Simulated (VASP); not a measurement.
# AlCo (P4mm) in VASP: further runs

The runs below take AlCo through single point, with PBEsol.

All numbers are computed with VASP 6.6.1; they aren't measurements. Logs are shortened: lines on timing, memory, paths and dates and some standing lists are left out, and cuts for length are marked.

**1. The cell of the first run**

Symmetry: P4mm, No. 99, tetragonal system. The conventional cell has a = 2.823 Å, b = 2.823 Å, c = 2.823 Å, α = 90.00°, β = 90.00°, γ = 90.00°. Al (site symmetry 4mm) has 8 Co at 2.29 to 2.62 Å and 6 Al at 2.82 Å within 3.0 Å. Within 3.0 Å of Co (site symmetry 4mm) lie 8 Al at 2.29 to 2.62 Å and 6 Co at 2.82 Å.

**2. Single point, PBEsol (atoms displaced along a vibrational mode)**

File INCAR:

```
  ALGO = Fast
  EDIFF = 1E-7
  ENCUT = 520
  GGA = PS
  ISIF = 2
  ISMEAR = 0
  LASPH = True
  LCHARG = False
  LREAL = False
  LWAVE = False
  NBANDS = 20
  NELM = 60
  PREC = Accurate
  SIGMA = 0.15
```

File KPOINTS:

```
k-points
0
Gamma
  22 16 16
```

File POSCAR:

```
AlCo
1.0
   -2.8225855360      0.0000000000      0.0000000000
    0.0000000000      2.8225855360      2.8225855360
    0.0000000000      2.8225855360     -2.8225855360
Al Co
2 2
Direct
    0.0000000000     -0.0354285100      0.0354285100
    0.0000000000      0.4645714900      0.5354285100
    0.5000000000      0.5162203275     -0.0162203275
    0.5000000000      0.0162203275      0.4837796725
```

Potentials or basis: VASP PAW PBE potentials, release 64 (Al, Co).

Run with:

```console
$ cat potpaw_PBE.64/Al/POTCAR potpaw_PBE.64/Co/POTCAR > POTCAR
$ mpirun -np 1 vasp_std > vasp.out
```

OUTCAR:

```text
EDIFF = 1E-7
   ENCUT = 520
   GGA = PS
   ISIF = 2
   ISMEAR = 0
   LASPH = True
   LREAL = False
   NELM = 60
   PREC = Accurate

 ion  position               nearest neighbor table
   1  0.000  0.965  0.035-   3 2.29   4 2.29   3 2.29   4 2.29   3 2.62   3 2.62   4 2.62   4 2.62
                             2 2.82   2 2.82   2 2.82   2 2.82
   2  0.000  0.465  0.535-   3 2.29   4 2.29   3 2.29   4 2.29   4 2.62   4 2.62   3 2.62   3 2.62
                             1 2.82   1 2.82   1 2.82   1 2.82
   3  0.500  0.516  0.984-   1 2.29   2 2.29   1 2.29   2 2.29   2 2.62   2 2.62   1 2.62   1 2.62
                             4 2.82   4 2.82   4 2.82   4 2.82
   4  0.500  0.016  0.484-   1 2.29   2 2.29   1 2.29   2 2.29   1 2.62   1 2.62   2 2.62   2 2.62
                             3 2.82   3 2.82   3 2.82   3 2.82

  LATTYP: Found a simple tetragonal cell.
 ALAT       =     3.9917387460
 C/A-ratio  =     0.7071067812

  Lattice vectors:

 A1 = (   0.0000000000,   2.8225855360,   2.8225855360)
 A2 = (   0.0000000000,   2.8225855360,  -2.8225855360)
 A3 = (  -2.8225855360,   0.0000000000,   0.0000000000)

Analysis of symmetry for initial positions (statically):
=====================================================================
 Subroutine PRICEL returns following result:

  LATTYP: Found a simple cubic cell.
 ALAT       =     2.8225855360

  Lattice vectors:

 A1 = (  -2.8225855360,   0.0000000000,   0.0000000000)
 A2 = (   0.0000000000,   0.0000000000,   2.8225855360)
 A3 = (   0.0000000000,   2.8225855360,   0.0000000000)

   2 primitive cells build up your supercell.

 Routine SETGRP: Setting up the symmetry group for a
 simple tetragonal supercell.

 Subroutine GETGRP returns: Found  4 space group operations
 (whereof  4 operations were pure point group operations)
 out of a pool of 16 trial point group operations.

The static configuration has the point symmetry C_2v.

Analysis of symmetry for dynamics (positions and initial velocities):
=====================================================================
 Subroutine PRICEL returns following result:

  LATTYP: Found a simple cubic cell.
 ALAT       =     2.8225855360

  Lattice vectors:

 A1 = (  -2.8225855360,   0.0000000000,   0.0000000000)
 A2 = (   0.0000000000,   0.0000000000,   2.8225855360)
 A3 = (   0.0000000000,   2.8225855360,   0.0000000000)

   2 primitive cells build up your supercell.

 Routine SETGRP: Setting up the symmetry group for a
 simple tetragonal supercell.

 Subroutine GETGRP returns: Found  4 space group operations
 (whereof  4 operations were pure point group operations)
 out of a pool of 16 trial point group operations.

The dynamic configuration has the point symmetry C_2v.

 Subroutine INISYM returns: Found  4 space group operations
 (whereof  4 operations are pure point group operations),
 and found     2 'primitive' translations

----------------------------------------------------------------------------------------

                                     Primitive cell

  volume of cell :      22.4875

  direct lattice vectors                    reciprocal lattice vectors
    -2.822585536  0.000000000  0.000000000    -0.354285100  0.000000000  0.000000000
     0.000000000  0.000000000  2.822585536     0.000000000  0.000000000  0.354285100
     0.000000000  2.822585536  0.000000000     0.000000000  0.354285100  0.000000000

  length of vectors
     2.822585536  2.822585536  2.822585536     0.354285100  0.354285100  0.354285100

  position of ions in fractional coordinates (direct lattice)
     0.000000000  0.929142980  0.000000000
     0.500000000  0.532440655  0.500000000

  ion indices of the primitive-cell ions
   primitive index   ion index
                 1           1
                 2           3

----------------------------------------------------------------------------------------

 KPOINTS: k-points

Automatic generation of k-mesh.
 Grid dimensions read from file:
 generate k-points for:   22   16   16

 Generating k-lattice:

  Cartesian coordinates                     Fractional coordinates (reciprocal lattice)
    -0.016103868  0.000000000  0.000000000     0.045454545  0.000000000  0.000000000
     0.000000000  0.011071409  0.011071409     0.000000000  0.062500000  0.000000000
     0.000000000  0.011071409 -0.011071409     0.000000000  0.000000000  0.062500000

  Length of vectors
     0.016103868  0.015657337  0.015657337

  Shift w.r.t. Gamma in fractional coordinates (k-lattice)
     0.000000000  0.000000000  0.000000000

 Subroutine IBZKPT returns following result:
 ===========================================

 Found    876 irreducible k-points:

 Following reciprocal coordinates:
            Coordinates               Weight
  0.000000  0.000000  0.000000      1.000000
  0.045455  0.000000  0.000000      2.000000
  0.090909  0.000000  0.000000      2.000000
  0.136364  0.000000  0.000000      2.000000
  0.181818  0.000000  0.000000      2.000000
  0.227273  0.000000  0.000000      2.000000
[... 16 lines left out ...]
  0.454545  0.062500  0.000000      8.000000
  0.500000  0.062500  0.000000      4.000000
 [... further k-points ...]
   k-points           NKPTS =    876   k-points in BZ     NKDIM =    876   number of bands    NBANDS=     20
   number of dos      NEDOS =    301   number of ions     NIONS =      4
   total plane-waves  NPLWV =  21600
   dimension x,y,z NGX =    24 NGY =   30 NGZ =   30
   dimension x,y,z NGXF=    48 NGYF=   60 NGZF=   60
   ions per type =               2   2
   NGX,Y,Z   is equivalent  to a cutoff of  14.14, 12.49, 12.49 a.u.
   NGXF,Y,Z  is equivalent  to a cutoff of  28.27, 24.99, 24.99 a.u.
 SYSTEM =  unknown system
   PREC   = accura    normal or accurate (medium, high low for compatibility)
   ISTART =      0    job   : 0-new  1-cont  2-samecut
   ICHARG =      2    charge: 1-file 2-atom 10-const
   ISPIN  =      1    spin polarized calculation?
   LNONCOLLINEAR =      F non collinear calculations
   LSORBIT =      F    spin-orbit coupling
   LASPH  =      T    aspherical Exc in radial PAW
   ENCUT  =  520.0 eV  38.22 Ry    6.18 a.u.   5.25  7.42  7.42*2*pi/ulx,y,z
   NELM   =     60;   NELMIN=  2; NELMDL= -5     # of ELM steps
   EDIFF  = 0.1E-06   stopping-criterion for ELM
   LREAL  =      F    real-space projection
   EDIFFG = 0.1E-05   stopping-criterion for IOM
   NSW    =      0    number of steps for IOM
   IBRION =     -1    ionic relax: 0-MD 1-quasi-New 2-CG
   NFREE  =      0    steps in history (QN), initial steepest desc. (CG)
   ISIF   =      2    stress and relaxation
   ISYM   =      2    0-nonsym 1-usesym 2-fastsym
   POTIM  = 0.5000    time-step for ionic-motion
   TEBEG  =    0.0;   TEEND  =   0.0 temperature during run
   PSTRESS=    0.0 pullay stress
   NELECT =      24.0000    total number of electrons
   NUPDOWN=      -1.0000    fix difference up-down
   EMIN   =  10.00;   EMAX   =-10.00  energy-range for DOS
   EFERMI =   0.00;   METHOD = LEGACY
   ISMEAR =     0;   SIGMA  =   0.15  broadening in eV -4-tet -1-fermi 0-gaus
   EFERMI_NEDOS =   21; number of points for ismear=-14 and -15
   IALGO  =     68    algorithm
   IMIX   =      4    mixing-type and parameters
     AMIX     =   0.40;   BMIX     =  1.00
     AMIX_MAG =   1.60;   BMIX_MAG =  1.00
  volume/ion in A,a.u.               =      11.24        75.88
  Fermi-wavevector in a.u.,A,eV,Ry     =   1.327868  2.509306 23.990236  1.763233
  Thomas-Fermi vector in A             =   2.457148
   LORBIT       =      0    0 simple, 1 ext, 2 COOP (PROOUT), +10 PAW based schemes
   GGA     = PS    functional components
   LHFCALC =     F    Hartree Fock is set to
   AEXX    =    0.0000 exact exchange contribution
   IVDW    =     0    specifies the selected vdW correction
   LEPSILON=     F    determine dielectric tensor
   LRPA    =     F    only Hartree local field effects (RPA)
 non-spin polarized calculation
 RMM-DIIS sequential band-by-band and
 Gauss-broadening in eV      SIGMA  =   0.15
  energy-cutoff  :      520.00
  volume of cell :       44.98
 maximum number of plane-waves:      1248
 NGX is ok and might be reduce to    24
   NGX = 11   NGY = 15   NGZ = 15

 number of electron      23.9999978 magnetization

 Free energy of the ion-electron system (eV)
  ---------------------------------------------------
  ext. energy  EPLUGINS =         0.00000000
  ---------------------------------------------------
  free energy    TOTEN  =       -25.50150138 eV

  energy without entropy =      -25.48390007  energy(sigma->0) =      -25.49270072

 E-fermi :  10.7868     XC(G=0): -12.5038

 val. band max:       10.7851475066   @ k =   0.5000  -0.2500   0.3750
 cond. band min:      10.7869298146   @ k =   0.1818  -0.0625   0.0625
 fundamental gap:      0.0017823080
 Fermi energy:        10.7867771259

 k-point     1 :       0.0000    0.0000    0.0000
  band No.  band energies     occupation
      1      -0.4107      2.00000
      2       5.4981      2.00000
      3       7.2556      2.00000
      4       7.5733      2.00000
      5       7.6942      2.00000
      6       8.1021      2.00000
[... 12 lines left out ...]
     19      19.8350      0.00000
     20      19.9330      0.00000

 k-point     2 :       0.0455    0.0000    0.0000
  band No.  band energies     occupation
      1      -0.3706      2.00000
      2       5.5201      2.00000
      3       7.2853      2.00000
      4       7.5741      2.00000
      5       7.7028      2.00000
      6       8.0195      2.00000
[... 12 lines left out ...]
     19      19.9055      0.00000
     20      20.2269      0.00000
[... 465 lines left out ...]
      3       6.6666      2.00000
      4       6.7849      2.00000
      5       6.8387      2.00000
      6       8.2462      2.00000
[... 12 lines left out ...]
     19      17.4283      0.00000
     20      19.2824      0.00000

 k-point    24 :       0.5000    0.0625    0.0000
  band No.  band energies     occupation
      1       3.9889      2.00000
      2       4.1222      2.00000
      3       6.6725      2.00000
      4       6.8023      2.00000
      5       6.8181      2.00000
      6       8.2598      2.00000
[... 12 lines left out ...]
     19      17.2513      0.00000
     20      19.3086      0.00000

 [... further k-points ...]

------------------------ aborting loop because EDIFF is reached ----------------------------------------

  FORCE on cell =-STRESS in cart. coord.  units (eV):
  Direction    XX          YY          ZZ          XY          YZ          ZX
  --------------------------------------------------------------------------------------
  -------------------------------------------------------------------------------------
  Total        2.4711753      2.4714232      0.8438804      0.0000000      0.0000000      0.0000000
  in kB       88.0324534     88.0412862     30.0621596      0.0000000      0.0000000      0.0000000
  external PRESSURE =      68.7119664 kB  Pullay stress =       0.0000000 kB

 VOLUME and BASIS-vectors are now :
 -----------------------------------------------------------------------------
  energy-cutoff  :      520.00
  volume of cell :       44.98
      direct lattice vectors                 reciprocal lattice vectors
    -2.822585536  0.000000000  0.000000000    -0.354285100  0.000000000  0.000000000
     0.000000000  2.822585536  2.822585536     0.000000000  0.177142550  0.177142550
     0.000000000  2.822585536 -2.822585536     0.000000000  0.177142550 -0.177142550

 POSITION                                       TOTAL-FORCE (eV/Angst)
 -----------------------------------------------------------------------------------
      0.00000      2.82259      2.62259         0.000000      0.000000      2.286770
      0.00000      2.82259     -0.20000         0.000000      0.000000      2.286770
     -1.41129      4.23388     -1.31973        -0.000000      0.000000     -2.286770
     -1.41129      1.41129     -1.31973        -0.000000      0.000000     -2.286770
 -----------------------------------------------------------------------------------
    total drift:                               -0.000000     -0.000001      0.000309

  FREE ENERGIE OF THE ION-ELECTRON SYSTEM (eV)
  ---------------------------------------------------
  free  energy   TOTEN  =       -25.5015013761 eV

  energy  without entropy=      -25.4839000678  energy(sigma->0) =      -25.49270072
```

It took 9 min on 1 thread of Oxide Virtual Turin-like, shared host; peak memory 0.7 GiB.

What came out:

| Quantity | Value |
| --- | --- |
| Free energy | -25.5015 eV |
| Pressure | 6.9 GPa |
| Largest force | 2.287 eV/Å |
| Band gap on the k mesh | zero (bands 12 and 13 overlap by 1.06 eV) |

Forces on the atoms (eV/Å):
```
Al   0.000  0.000  2.287
Al   0.000  0.000  2.287
Co   0.000  0.000 -2.287
Co   0.000  0.000 -2.287
```

Caveat: the cell differs from its parent crystal (atoms displaced along a vibrational mode); the stress differs along the axes, from 3 to 9 GPa; the PAW data sets were made with another functional, which shifts forces and pressure a little; the run has no spin polarisation.

**3. Single point, PBEsol (atoms displaced along a vibrational mode)**

File INCAR:

```
SYSTEM = AlCo
PREC = Accurate
ENCUT = 520
EDIFF = 1E-6
ISMEAR = 0
SIGMA = 0.15
LREAL = .False.
LASPH = .True.
NELM = 100
ALGO = Fast
ISIF = 2
LWAVE = .False.
LCHARG = .False.
GGA = PS
NBANDS = 20
```

File KPOINTS:

```
Automatic mesh
0
Gamma
  22 16 16
  0 0 0
```

File POSCAR:

```
AlCo
1.0
   -2.8225855360      0.0000000000      0.0000000000
    0.0000000000      2.8225855360      2.8225855360
    0.0000000000      2.8225855360     -2.8225855360
Al Co
2 2
Direct
    0.0000000000      0.0221428188     -0.0221428188
    0.0000000000      0.5221428188      0.4778571812
    0.5000000000      0.4898622953      0.0101377047
    0.5000000000     -0.0101377047      0.5101377047
```

Potentials or basis: VASP PAW PBE potentials, release 64 (Al, Co).

Run with:

```console
$ cat potpaw_PBE.64/Al/POTCAR potpaw_PBE.64/Co/POTCAR > POTCAR
$ mpirun -np 1 vasp_std > vasp.out
```

It took 15 min on 1 thread of Oxide Virtual Turin-like, shared host; peak memory 0.7 GiB.

It converged, with:

```yaml
Free_energy: -25.9093 eV
Pressure: 2.7 GPa
Largest_force: 1.439 eV/Å
Band_gap_on_the_k_mesh: zero (bands 12 and 13 overlap by 1.05 eV)
```

Forces on the atoms (eV/Å):
```
Al   0.000  0.000 -1.439
Al   0.000  0.000 -1.439
Co   0.000  0.000  1.439
Co   0.000  0.000  1.439
```

Stress tensor (GPa, compression positive):
```
3.46 0.00 0.00
0.00 3.46 0.00
0.00 0.00 1.26
```

Levels at points of the mesh, in eV from the Fermi level:
```csv
k point,band 8,band 9,band 10,band 11,band 12,band 13,band 14,band 15,band 16,band 17
"(0.00, 0.00, 0.00)",-1.59,-1.53,-0.88,-0.84,-0.84,-0.25,2.52,3.66,6.14,6.15
"(0.50, 0.00, 0.00)",-1.74,-0.73,-0.23,-0.21,0.17,2.31,2.31,2.46,4.12,5.62
"(0.00, 0.50, 0.00)",-1.83,-1.33,-1.33,-1.20,-1.20,1.76,1.76,3.59,3.59,9.12
"(0.50, 0.50, 0.00)",-1.84,-1.56,-1.56,-0.67,-0.67,0.25,0.25,6.04,6.04,6.20
"(0.00, 0.50, 0.50)",-1.74,-1.74,-1.74,-0.76,-0.73,0.17,0.22,8.54,8.58,10.68
"(0.50, 0.50, 0.50)",-2.52,-1.59,-1.53,-1.45,-1.45,-0.27,-0.25,2.47,2.52,3.65
```

Caveat: the cell differs from its parent crystal (atoms displaced along a vibrational mode); the PAW data sets were made with another functional, which shifts forces and pressure a little; the run has no spin polarisation.
